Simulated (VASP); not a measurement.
# Si (Fd-3m) in VASP: further runs

Si is run at these levels: LDA; tasks: vibrations by perturbation theory.

All numbers are computed with VASP 6.6.1; they aren't measurements. Logs are shortened: lines on timing, memory, paths and dates and some standing lists are left out, and cuts for length are marked.

**1. The cell of the first run**

It takes space group Fd-3m (No. 227, cubic). The conventional cell has a = 5.481 Å, b = 5.481 Å, c = 5.481 Å, α = 90.00°, β = 90.00°, γ = 90.00°. Si (site symmetry -43m) has 4 Si at 2.37 Å within 3.1 Å.

**2. Vibrations by perturbation theory, LDA**

The input, INCAR:

```
  PREC = Accurate
  ENCUT = 500
  EDIFF = 1E-8
  ISMEAR = 0
  SIGMA = 0.01
  LREAL = False
  LASPH = True
  NELM = 120
  ALGO = Normal
  ISIF = 2
  LWAVE = False
  LCHARG = False
  IBRION = 8
  NSW = 1
  GGA_COMPAT = False
```

The input, KPOINTS:

```
Automatic mesh
0
Gamma
  7 7 7
```

The input, POSCAR:

```
Si
1.0
    0.0000000000      2.7404286781      2.7404286781
    2.7404286781      0.0000000000      2.7404286781
    2.7404286781      2.7404286781      0.0000000000
Si
2
Direct
    0.7500000000      0.7500000000      0.7500000000
    0.5000000000      0.5000000000      0.5000000000
```

Potentials or basis: VASP PAW LDA potentials, release 64 (Si).

Launch:

```console
$ cat potpaw_LDA.64/Si/POTCAR > POTCAR
$ mpirun -np 1 vasp_std > vasp.out
```

OUTCAR:

```text
PREC = Accurate
   ENCUT = 500
   EDIFF = 1E-8
   ISMEAR = 0
   LREAL = False
   LASPH = True
   NELM = 120
   ISIF = 2
   IBRION = 8
   NSW = 1

 ion  position               nearest neighbor table
   1  0.750  0.750  0.750-   2 2.37   2 2.37   2 2.37   2 2.37
   2  0.500  0.500  0.500-   1 2.37   1 2.37   1 2.37   1 2.37

  LATTYP: Found a face centered cubic cell.
 ALAT       =     5.4808573562

  Lattice vectors:

 A1 = (   0.0000000000,   2.7404286781,   2.7404286781)
 A2 = (   2.7404286781,   0.0000000000,   2.7404286781)
 A3 = (   2.7404286781,   2.7404286781,   0.0000000000)

Analysis of symmetry for initial positions (statically):
=====================================================================
 Subroutine PRICEL returns:
 Original cell was already a primitive cell.

 Routine SETGRP: Setting up the symmetry group for a
 face centered cubic supercell.

 Subroutine GETGRP returns: Found 48 space group operations
 (whereof 24 operations were pure point group operations)
 out of a pool of 48 trial point group operations.

The static configuration has the point symmetry T_d .
 The point group associated with its full space group is O_h .

Analysis of symmetry for dynamics (positions and initial velocities):
=====================================================================
 Subroutine PRICEL returns:
 Original cell was already a primitive cell.

 Routine SETGRP: Setting up the symmetry group for a
 face centered cubic supercell.

 Subroutine GETGRP returns: Found 48 space group operations
 (whereof 24 operations were pure point group operations)
 out of a pool of 48 trial point group operations.

The dynamic configuration has the point symmetry T_d .
 The point group associated with its full space group is O_h .

 Subroutine INISYM returns: Found 48 space group operations
 (whereof 24 operations are pure point group operations),
 and found     1 'primitive' translations

----------------------------------------------------------------------------------------
[... 371 lines left out ...]
  Total       -0.9717890     -0.9717890     -0.9717890      0.0000000      0.0000000      0.0000000
  in kB      -37.8265775    -37.8265775    -37.8265775      0.0000000      0.0000000      0.0000000
  external PRESSURE =     -37.8265775 kB  Pullay stress =       0.0000000 kB

 VOLUME and BASIS-vectors are now :
 -----------------------------------------------------------------------------
  energy-cutoff  :      500.00
  volume of cell :       41.16
      direct lattice vectors                 reciprocal lattice vectors
     0.000000000  2.740428678  2.740428678    -0.182453207  0.182453207  0.182453207
     2.740428678  0.000000000  2.740428678     0.182453207 -0.182453207  0.182453207
     2.740428678  2.740428678  0.000000000     0.182453207  0.182453207 -0.182453207

 POSITION                                       TOTAL-FORCE (eV/Angst)
 -----------------------------------------------------------------------------------
      4.11064      4.11064      4.11064         0.000000     -0.000000      0.000000
      2.74043      2.74043      2.74043        -0.000000      0.000000     -0.000000
 -----------------------------------------------------------------------------------
    total drift:                                0.000000      0.000000     -0.000000

  FREE ENERGIE OF THE ION-ELECTRON SYSTEM (eV)
  ---------------------------------------------------
  free  energy   TOTEN  =       -11.8884862551 eV

  energy  without entropy=      -11.8884862551  energy(sigma->0) =      -11.88848626

[... ionic steps 2 to 3 ...]

--------------------------------------- Ionic step        4  -------------------------------------------

 Free energy of the ion-electron system (eV)
  ---------------------------------------------------
  ---------------------------------------------------
  free energy    TOTEN  =        -0.01757995 eV

  energy without entropy =       -0.01757995

------------------------ aborting loop because EDIFF is reached ----------------------------------------

 INTERNAL STRAIN TENSOR  FOR ION    1  DIRECTION 1   (eV/Angst):
 -----------------------------------------------------------------------------
     0.00058  0.00000  0.00000
     0.00000  0.00063 -7.81446
     0.00000 -7.81446  0.00063

 INTERNAL STRAIN TENSOR FOR ION    2 for displacements in x,y,z  (eV/Angst):
          X           Y           Z          XY          YZ          ZX
  --------------------------------------------------------------------------------
  x     0.00000     0.00000     0.00000     0.00000     7.81446     0.00000
  y    -0.00000    -0.00000    -0.00000     0.00000     0.00000     7.81446
  z     0.00000     0.00000     0.00000     7.81446     0.00000     0.00000

 SECOND DERIVATIVES (NOT SYMMETRIZED)
 ------------------------------------
               1X          1Y          1Z          2X          2Y          2Z
  1X   -12.502743    0.000000    0.000000   12.502743    0.000000    0.000000
  1Y     0.000000  -12.502743    0.000000    0.000000   12.502743    0.000000
  1Z     0.000000    0.000000  -12.502743    0.000000    0.000000   12.502743
  2X    12.502743    0.000000    0.000000  -12.502743    0.000000    0.000000
  2Y     0.000000   12.502743    0.000000    0.000000  -12.502743    0.000000
  2Z     0.000000    0.000000   12.502743    0.000000    0.000000  -12.502743

 Eigenvectors and eigenvalues of the dynamical matrix
 ----------------------------------------------------

   1 f  =   14.751330 THz    92.685338 2PiTHz  492.051392 cm-1    61.006570 meV
             X         Y         Z           dx          dy          dz
      4.110643  4.110643  4.110643     0.000000   -0.707107    0.000000
      2.740429  2.740429  2.740429     0.000000    0.707107    0.000000
[... 21 lines left out ...]
   6 f  =    0.000000 THz     0.000000 2PiTHz    0.000000 cm-1     0.000000 meV
             X         Y         Z           dx          dy          dz
      4.110643  4.110643  4.110643     0.000000    0.000000    0.707107
      2.740429  2.740429  2.740429     0.000000    0.000000    0.707107

--------------------------------------------------------------------------------------------------------

 ELASTIC MODULI CONTR FROM IONIC RELAXATION (kBar)
 Direction    XX          YY          ZZ          XY          YZ          ZX
 --------------------------------------------------------------------------------
 XX          -0.0000     -0.0000     -0.0000     -0.0000     -0.0000      0.0000
 YY          -0.0000     -0.0000     -0.0000     -0.0000     -0.0000      0.0000
 ZZ          -0.0000     -0.0000     -0.0000     -0.0000     -0.0000      0.0000
 XY          -0.0000     -0.0000     -0.0000   -190.1158      0.0000      0.0000
 YZ          -0.0000     -0.0000     -0.0000      0.0000   -190.1158      0.0000
 ZX           0.0000      0.0000      0.0000      0.0000      0.0000   -190.1158
 --------------------------------------------------------------------------------
```

Wall time 36 s (1 thread of Intel Xeon (Emerald Rapids), shared host); peak memory 0.16 GiB.

What came out:

```yaml
Highest_phonon_frequency_at_Γ: 492 cm⁻¹
```

Phonon frequencies in cm⁻¹ (negative: imaginary):
| q point | frequencies |
| --- | --- |
| (0.000, 0.000, 0.000) | 0 0 0 492 492 492 |

Caveat: the cell stands under pressure or tension, which shifts response properties.

**3. Vibrations by perturbation theory, LDA**

This run uses another cell than the first one, of 19.98 Å³/atom.

The input, INCAR:

```
SYSTEM = Si
PREC = Accurate ; ENCUT = 500
EDIFF = 1E-8 ; ISMEAR = 0
SIGMA = 0.01 ; LREAL = .False.
LASPH = .True. ; NELM = 120
ALGO = Normal ; ISIF = 2
LWAVE = .False. ; LCHARG = .False.
GGA = CA ; IBRION = 8
NSW = 1 ; GGA_COMPAT = .False.
```

The input, KPOINTS:

```
regular mesh
0
Gamma
  7 7 7
  0 0 0
```

The input, POSCAR:

```
Si
1.0
    0.0000000000      2.7135600000      2.7135600000
    2.7135600000      0.0000000000      2.7135600000
    2.7135600000      2.7135600000      0.0000000000
Si
2
Direct
    0.7500000000      0.7500000000      0.7500000000
    0.5000000000      0.5000000000      0.5000000000
```

Potentials or basis: VASP PAW LDA potentials, release 64 (Si).

Launch:

```console
$ cat potpaw_LDA.64/Si/POTCAR > POTCAR
$ mpirun -np 1 vasp_std > vasp.out
```

OUTCAR:

```text
SYSTEM = Si
   PREC = Accurate
   ENCUT = 500
   EDIFF = 1E-8
   ISMEAR = 0
   LREAL = .False.
   LASPH = .True.
   NELM = 120
   ISIF = 2
   GGA = CA
   IBRION = 8
   NSW = 1

 ion  position               nearest neighbor table
   1  0.750  0.750  0.750-   2 2.35   2 2.35   2 2.35   2 2.35
   2  0.500  0.500  0.500-   1 2.35   1 2.35   1 2.35   1 2.35

  LATTYP: Found a face centered cubic cell.
 ALAT       =     5.4271200000

  Lattice vectors:

 A1 = (   0.0000000000,   2.7135600000,   2.7135600000)
 A2 = (   2.7135600000,   0.0000000000,   2.7135600000)
 A3 = (   2.7135600000,   2.7135600000,   0.0000000000)

Analysis of symmetry for initial positions (statically):
=====================================================================
 Subroutine PRICEL returns:
 Original cell was already a primitive cell.

[... 439 lines left out ...]

 INTERNAL STRAIN TENSOR  FOR ION    1  DIRECTION 1   (eV/Angst):
 -----------------------------------------------------------------------------
     0.00040  0.00000  0.00000
     0.00000  0.00072 -9.03781
     0.00000 -9.03781  0.00072

 INTERNAL STRAIN TENSOR FOR ION    2 for displacements in x,y,z  (eV/Angst):
          X           Y           Z          XY          YZ          ZX
  --------------------------------------------------------------------------------
  x     0.00000    -0.00000    -0.00000     0.00000     9.03781     0.00000
  y     0.00000     0.00000     0.00000     0.00000     0.00000     9.03781
  z    -0.00000    -0.00000     0.00000     9.03781     0.00000     0.00000

 SECOND DERIVATIVES (NOT SYMMETRIZED)
 ------------------------------------
               1X          1Y          1Z          2X          2Y          2Z
  1X   -13.263625    0.000000    0.000000   13.263625    0.000000    0.000000
  1Y     0.000000  -13.263625    0.000000    0.000000   13.263625    0.000000
  1Z     0.000000    0.000000  -13.263625    0.000000    0.000000   13.263625
  2X    13.263625    0.000000    0.000000  -13.263625    0.000000    0.000000
  2Y     0.000000   13.263625    0.000000    0.000000  -13.263625    0.000000
  2Z     0.000000    0.000000   13.263625    0.000000    0.000000  -13.263625

 Eigenvectors and eigenvalues of the dynamical matrix
 ----------------------------------------------------

   1 f  =   15.193563 THz    95.463972 2PiTHz  506.802709 cm-1    62.835499 meV
             X         Y         Z           dx          dy          dz
      4.070340  4.070340  4.070340     0.000000   -0.707107    0.000000
      2.713560  2.713560  2.713560     0.000000    0.707107    0.000000
[... 21 lines left out ...]
   6 f  =    0.000000 THz     0.000000 2PiTHz    0.000000 cm-1     0.000000 meV
             X         Y         Z           dx          dy          dz
      4.070340  4.070340  4.070340     0.000000    0.000000    0.707107
      2.713560  2.713560  2.713560     0.000000    0.000000    0.707107

--------------------------------------------------------------------------------------------------------

 ELASTIC MODULI CONTR FROM IONIC RELAXATION (kBar)
 Direction    XX          YY          ZZ          XY          YZ          ZX
 --------------------------------------------------------------------------------
 XX          -0.0000     -0.0000     -0.0000      0.0000      0.0000     -0.0000
 YY          -0.0000     -0.0000     -0.0000      0.0000      0.0000      0.0000
 ZZ          -0.0000     -0.0000     -0.0000      0.0000      0.0000     -0.0000
 XY           0.0000      0.0000      0.0000   -246.9029      0.0000      0.0000
 YZ           0.0000      0.0000      0.0000      0.0000   -246.9029      0.0000
 ZX          -0.0000      0.0000     -0.0000      0.0000      0.0000   -246.9029
 --------------------------------------------------------------------------------
```

OSZICAR:

```text
N       E                     dE             d eps       ncg     rms          rms(c)
DAV:   1     0.673432327253E+01    0.67343E+01   -0.33099E+03   320   0.781E+02
DAV:   2    -0.119079523359E+02   -0.18642E+02   -0.17834E+02   488   0.823E+01
DAV:   3    -0.121710231164E+02   -0.26307E+00   -0.26307E+00   408   0.127E+01
DAV:   4    -0.121722287176E+02   -0.12056E-02   -0.12056E-02   528   0.972E-01
[... 23 lines left out ...]
RMM:   8    -0.176808351114E-01   -0.10927E-06   -0.34613E-07  1763   0.873E-05    0.276E-05
RMM:   9    -0.176807808680E-01    0.54243E-07   -0.13451E-07  1774   0.258E-05    0.527E-06
RMM:  10    -0.176808034464E-01   -0.22578E-07   -0.15135E-08  1795   0.103E-05    0.219E-06
RMM:  11    -0.176807875996E-01    0.15847E-07   -0.10413E-08  1641   0.526E-06    0.354E-07
RMM:  12    -0.176807886450E-01   -0.10454E-08    0.85180E-09  1087   0.339E-06    0.168E-07
 Linear response finished
```

stdout:

```text
POSCAR found type information on POSCAR Si
 POSCAR found :  1 types and       2 ions
 scaLAPACK will be used
 LDA part: xc-table for (Slater(with rela. corr.)+CA(PZ))
 , standard interpolation
 POSCAR, INCAR and KPOINTS ok, starting setup
 FFT: planning ... GRIDC
 FFT: planning ... GRID_SOFT
 FFT: planning ... GRID
 WAVECAR not read
 entering main loop
 Linear response reoptimize wavefunctions to high precision
 Linear response DOF=           1
 Linear response progress:
 first order change of Fermi-energy   0.10241E-03
 force on displaced ion       1 direction 1 : -13.264   0.000   0.000
 Linear response finished
```

Wall time 28 s (1 thread of Intel Xeon (Emerald Rapids), shared host); peak memory 0.16 GiB.

What came out:

```
Highest phonon frequency at Γ : 507 cm⁻¹
```

Phonon frequencies in cm⁻¹ (negative: imaginary):
```tsv
q point	frequencies
(0.000, 0.000, 0.000)	0 0 0 507 507 507
```

Caveat: the cell stands under pressure or tension, which shifts response properties.

(Continued in part 2 of 2.)
